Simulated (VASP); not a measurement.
# Al (P-1) in VASP: a series of runs

Runs on Al. Level: PBE. Tasks: single point.

Program: VASP 6.6.1. These are calculated values, not measurements. Logs are shortened: lines on timing, memory, paths and dates and some standing lists are left out, and cuts for length are marked.

### 1 The cell of the first run

The typed cell holds 4 atoms: a = 2.802 Å, b = 2.802 Å, c = 9.212 Å, α = 84.18°, β = 88.84°, γ = 109.47°.

### 2 Single point, PBE (the part above a cut slid along it)

INCAR reads:

```
SYSTEM = Al
PREC = Accurate
ENCUT = 520
EDIFF = 1E-6
ISMEAR = 0
SIGMA = 0.15
LREAL = .FALSE.
LASPH = .TRUE.
NELM = 80
ALGO = Fast
ISIF = 2
LWAVE = .FALSE.
LCHARG = .FALSE.
GGA = PE
NBANDS = 14
```

KPOINTS reads:

```
Automatic mesh
0
G
  16 16 5
  0 0 0
```

POSCAR reads:

```
Al
1.0
   -1.6174623135      1.6174623135     -1.6174623135
   -1.6174623135     -1.6174623135      1.6174623135
   -0.9704773881      6.1463567915      6.7933417169
Al
4
Direct
   -0.1750000000     -0.3500000000      0.8750000000
    0.4750000000      0.4500000000      0.1250000000
   -0.0750000000     -0.1500000000      0.3750000000
    0.3750000000      0.2500000000      0.6250000000
```

Potentials or basis: VASP PAW PBE potentials, release 64 (Al).

Started as:

```console
> cat potpaw_PBE.64/Al/POTCAR > POTCAR
> mpirun -np 1 vasp_std > vasp.out
```

OUTCAR:

```text
SYSTEM = Al
   PREC = Accurate
   ENCUT = 520
   EDIFF = 1E-6
   ISMEAR = 0
   LREAL = .FALSE.
   LASPH = .TRUE.
   NELM = 80
   ISIF = 2
   GGA = PE

 ion  position               nearest neighbor table
   1  0.825  0.650  0.875-   2 2.42   4 2.80   4 2.80   2 3.09   4 3.23   4 3.23
   2  0.475  0.450  0.125-   1 2.42   3 2.80   3 2.80   1 3.09   3 3.23   3 3.23
   3  0.925  0.850  0.375-   2 2.80   4 2.80   4 2.80   2 2.80   4 3.23   2 3.23   2 3.23   4 3.23

   4  0.375  0.250  0.625-   3 2.80   1 2.80   3 2.80   1 2.80   1 3.23   3 3.23   3 3.23   1 3.23

  LATTYP: Found a triclinic cell.
 ALAT       =     5.3645156064
 B/A-ratio  =     0.5222329679
 C/A-ratio  =     1.7172917368
 COS(alpha) =     0.0202735100
 COS(beta)  =     0.0741124671
 COS(gamma) =     0.8703882798

  Lattice vectors:

 A1 = (   4.8523869405,  -1.6174623135,   1.6174623135)
 A2 = (   1.6174623135,  -1.6174623135,   1.6174623135)
 A3 = (   0.9704773881,  -6.1463567915,  -6.7933417169)

Analysis of symmetry for initial positions (statically):
=====================================================================
 Subroutine PRICEL returns:
 Original cell was already a primitive cell.

 Routine SETGRP: Setting up the symmetry group for a
 triclinic supercell.

 Subroutine GETGRP returns: Found  2 space group operations
 (whereof  1 operations were pure point group operations)
 out of a pool of  2 trial point group operations.

The static configuration has the point symmetry C_1 .
 The point group associated with its full space group is S_2 .

Analysis of symmetry for dynamics (positions and initial velocities):
=====================================================================
 Subroutine PRICEL returns:
 Original cell was already a primitive cell.

 Routine SETGRP: Setting up the symmetry group for a
 triclinic supercell.

 Subroutine GETGRP returns: Found  2 space group operations
 (whereof  1 operations were pure point group operations)
 out of a pool of  2 trial point group operations.

The dynamic configuration has the point symmetry C_1 .
 The point group associated with its full space group is S_2 .

 Subroutine INISYM returns: Found  2 space group operations
 (whereof  1 operations are pure point group operations),
 and found     1 'primitive' translations

----------------------------------------------------------------------------------------

                                     Primitive cell

  volume of cell :      67.7053

  direct lattice vectors                    reciprocal lattice vectors
    -1.617462313  1.617462313 -1.617462313    -0.309126213  0.139106796 -0.170019417
    -1.617462313 -1.617462313  1.617462313    -0.309126213 -0.185475728  0.123650485
    -0.970477388  6.146356791  6.793341717     0.000000000  0.077281553  0.077281553

  length of vectors
     2.801526906  2.801526906  9.212438323     0.379231221  0.381116391  0.109292621

  position of ions in fractional coordinates (direct lattice)
     0.825000000  0.650000000  0.875000000
     0.475000000  0.450000000  0.125000000
     0.925000000  0.850000000  0.375000000
     0.375000000  0.250000000  0.625000000

  ion indices of the primitive-cell ions
   primitive index   ion index
                 1           1
                 2           2
                 3           3
                 4           4

----------------------------------------------------------------------------------------

 KPOINTS: Automatic mesh

Automatic generation of k-mesh.
 Grid dimensions read from file:
 generate k-points for:   16   16    5

 Generating k-lattice:

  Cartesian coordinates                     Fractional coordinates (reciprocal lattice)
    -0.019320388  0.008694175 -0.010626214     0.062500000 -0.000000000  0.000000000
    -0.019320388 -0.011592233  0.007728155    -0.000000000  0.062500000  0.000000000
     0.000000000  0.015456311  0.015456311     0.000000000  0.000000000  0.200000000

  Length of vectors
     0.023701951  0.023819774  0.021858524

  Shift w.r.t. Gamma in fractional coordinates (k-lattice)
     0.000000000  0.000000000  0.000000000

 Subroutine IBZKPT returns following result:
 ===========================================

 Found    642 irreducible k-points:

 Following reciprocal coordinates:
            Coordinates               Weight
  0.000000  0.000000  0.000000      1.000000
  0.062500  0.000000  0.000000      2.000000
  0.125000  0.000000  0.000000      2.000000
  0.187500  0.000000  0.000000      2.000000
  0.250000  0.000000  0.000000      2.000000
  0.312500  0.000000  0.000000      2.000000
[... 16 lines left out ...]
 -0.187500  0.062500 -0.000000      2.000000
 -0.125000  0.062500 -0.000000      2.000000
 [... further k-points ...]
   k-points           NKPTS =    642   k-points in BZ     NKDIM =    642   number of bands    NBANDS=     14
   number of dos      NEDOS =    301   number of ions     NIONS =      4
   total plane-waves  NPLWV =  40320
   dimension x,y,z NGX =    24 NGY =   24 NGZ =   70
   dimension x,y,z NGXF=    48 NGYF=   48 NGZF=  140
   ions per type =               4
   NGX,Y,Z   is equivalent  to a cutoff of  14.24, 14.24, 12.63 a.u.
   NGXF,Y,Z  is equivalent  to a cutoff of  28.48, 28.48, 25.26 a.u.
 SYSTEM =  Al
   PREC   = accura    normal or accurate (medium, high low for compatibility)
   ISTART =      0    job   : 0-new  1-cont  2-samecut
   ICHARG =      2    charge: 1-file 2-atom 10-const
   ISPIN  =      1    spin polarized calculation?
   LNONCOLLINEAR =      F non collinear calculations
   LSORBIT =      F    spin-orbit coupling
   LASPH  =      T    aspherical Exc in radial PAW
   ENCUT  =  520.0 eV  38.22 Ry    6.18 a.u.   5.21  5.21 17.13*2*pi/ulx,y,z
   NELM   =     80;   NELMIN=  2; NELMDL= -5     # of ELM steps
   EDIFF  = 0.1E-05   stopping-criterion for ELM
   LREAL  =      F    real-space projection
   EDIFFG = 0.1E-04   stopping-criterion for IOM
   NSW    =      0    number of steps for IOM
   IBRION =     -1    ionic relax: 0-MD 1-quasi-New 2-CG
   NFREE  =      0    steps in history (QN), initial steepest desc. (CG)
   ISIF   =      2    stress and relaxation
   ISYM   =      2    0-nonsym 1-usesym 2-fastsym
   POTIM  = 0.5000    time-step for ionic-motion
   TEBEG  =    0.0;   TEEND  =   0.0 temperature during run
   PSTRESS=    0.0 pullay stress
   NELECT =      12.0000    total number of electrons
   NUPDOWN=      -1.0000    fix difference up-down
   EMIN   =  10.00;   EMAX   =-10.00  energy-range for DOS
   EFERMI =   0.00;   METHOD = LEGACY
   ISMEAR =     0;   SIGMA  =   0.15  broadening in eV -4-tet -1-fermi 0-gaus
   EFERMI_NEDOS =   21; number of points for ismear=-14 and -15
   IALGO  =     68    algorithm
   IMIX   =      4    mixing-type and parameters
     AMIX     =   0.40;   BMIX     =  1.00
     AMIX_MAG =   1.60;   BMIX_MAG =  1.00
  volume/ion in A,a.u.               =      16.93       114.22
  Fermi-wavevector in a.u.,A,eV,Ry     =   0.919590  1.737774 11.505718  0.845646
  Thomas-Fermi vector in A             =   2.044801
   LORBIT       =      0    0 simple, 1 ext, 2 COOP (PROOUT), +10 PAW based schemes
   GGA     = PE    functional components
   LHFCALC =     F    Hartree Fock is set to
   AEXX    =    0.0000 exact exchange contribution
   IVDW    =     0    specifies the selected vdW correction
   LEPSILON=     F    determine dielectric tensor
   LRPA    =     F    only Hartree local field effects (RPA)
 non-spin polarized calculation
 RMM-DIIS sequential band-by-band and
 Gauss-broadening in eV      SIGMA  =   0.15
  energy-cutoff  :      520.00
  volume of cell :       67.71
 maximum number of plane-waves:      1842
 NGX is ok and might be reduce to    24

 number of electron      12.0000000 magnetization

 Free energy of the ion-electron system (eV)
  ---------------------------------------------------
  ext. energy  EPLUGINS =         0.00000000
  ---------------------------------------------------
  free energy    TOTEN  =       -14.35818499 eV

  energy without entropy =      -14.33881873  energy(sigma->0) =      -14.34850186

 E-fermi :   7.6870     XC(G=0): -10.0975

 val. band max:        7.6856761230   @ k =  -0.2500   0.1250   0.4000
 cond. band min:       7.6880295849   @ k =  -0.4375   0.2500  -0.0000
 fundamental gap:      0.0023534620
 Fermi energy:         7.6869775245

 k-point     1 :       0.0000    0.0000    0.0000
  band No.  band energies     occupation
      1      -3.2322      2.00000
      2      -1.4818      2.00000
      3      -1.4667      2.00000
      4       3.4579      2.00000
      5       3.9059      2.00000
      6      11.7417      0.00000
      7      11.9771      0.00000
      8      15.9439      0.00000
      9      16.1583      0.00000
     10      16.4846      0.00000
     11      16.6623      0.00000
     12      17.6452      0.00000
     13      17.6991      0.00000
     14      18.0488      0.00000

 k-point     2 :       0.0625    0.0000    0.0000
  band No.  band energies     occupation
      1      -3.1491      2.00000
      2      -1.4362      2.00000
      3      -1.3481      2.00000
      4       3.5200      2.00000
      5       4.0019      2.00000
      6      11.7611      0.00000
      7      12.0831      0.00000
      8      14.3713      0.00000
      9      15.2826      0.00000
     10      16.1041      0.00000
     11      16.4104      0.00000
     12      16.4414      0.00000
     13      18.3312      0.00000
     14      18.4862      0.00000
[... 343 lines left out ...]
      1      -2.5704      2.00000
      2      -0.8638      2.00000
      3      -0.7774      2.00000
      4       4.0573      2.00000
      5       4.5632      2.00000
      6      10.9479      0.00000
      7      11.7768      0.00000
      8      12.3965      0.00000
      9      12.6254      0.00000
     10      13.2589      0.00000
     11      16.0000      0.00000
     12      17.0615      0.00000
     13      17.3711      0.00000
     14      17.5578      0.00000

 k-point    24 :      -0.1250    0.0625   -0.0000
  band No.  band energies     occupation
      1      -2.9286      2.00000
      2      -1.1815      2.00000
      3      -1.1672      2.00000
      4       3.7383      2.00000
      5       4.2030      2.00000
      6      11.9203      0.00000
      7      12.2208      0.00000
      8      13.0264      0.00000
      9      13.9090      0.00000
     10      15.1088      0.00000
     11      16.9217      0.00000
     12      17.1750      0.00000
     13      17.6524      0.00000
     14      18.1154      0.00000

 [... further k-points ...]

------------------------ aborting loop because EDIFF is reached ----------------------------------------

  FORCE on cell =-STRESS in cart. coord.  units (eV):
  Direction    XX          YY          ZZ          XY          YZ          ZX
  --------------------------------------------------------------------------------------
  -------------------------------------------------------------------------------------
  Total       -0.1303207      0.6265200      2.4012510      0.5995054      1.0430164      0.7553121
  in kB       -3.0839085     14.8259678     56.8231940     14.1866933     24.6819361     17.8737031
  external PRESSURE =      22.8550844 kB  Pullay stress =       0.0000000 kB

 VOLUME and BASIS-vectors are now :
 -----------------------------------------------------------------------------
  energy-cutoff  :      520.00
  volume of cell :       67.71
      direct lattice vectors                 reciprocal lattice vectors
    -1.617462313  1.617462313 -1.617462313    -0.309126213  0.139106796 -0.170019417
    -1.617462313 -1.617462313  1.617462313    -0.309126213 -0.185475728  0.123650485
    -0.970477388  6.146356791  6.793341717     0.000000000  0.077281553  0.077281553

 POSITION                                       TOTAL-FORCE (eV/Angst)
 -----------------------------------------------------------------------------------
     -3.23492      5.66112      5.66112        -0.477591     -0.604375     -1.168278
     -1.61746      0.80873      0.80873         0.477591      0.604375      1.168278
     -3.23492      2.42619      2.42619        -0.022172     -0.040138     -0.035761
     -1.61746      4.04366      4.04366         0.022172      0.040138      0.035761
 -----------------------------------------------------------------------------------
    total drift:                                0.000001     -0.000000      0.000000

  FREE ENERGIE OF THE ION-ELECTRON SYSTEM (eV)
  ---------------------------------------------------
  free  energy   TOTEN  =       -14.3581849930 eV

  energy  without entropy=      -14.3388187278  energy(sigma->0) =      -14.34850186
```

Run time: 3 min. Hardware: 1 thread of Intel Xeon 6975P-C (Granite Rapids), shared host; peak memory 0.53 GiB.

Results:

```yaml
Free_energy: -14.3582 eV
Pressure: 2.3 GPa
Largest_force: 1.399 eV/Å
Band_gap_on_the_k_mesh: zero (bands 6 and 7 overlap by 6.45 eV)
```

Forces on the atoms (eV/Å):
```
Al  -0.478 -0.604 -1.168
Al   0.478  0.604  1.168
Al  -0.022 -0.040 -0.036
Al   0.022  0.040  0.036
```

Caveat: the cell differs from its parent crystal (the part above a cut slid along it); the stress differs along the axes, from -0 to 6 GPa; forces of over 1 eV/Å act on the atoms, so gaps and moduli don't describe the material at rest.

(Part 1 of 2 ends here.)
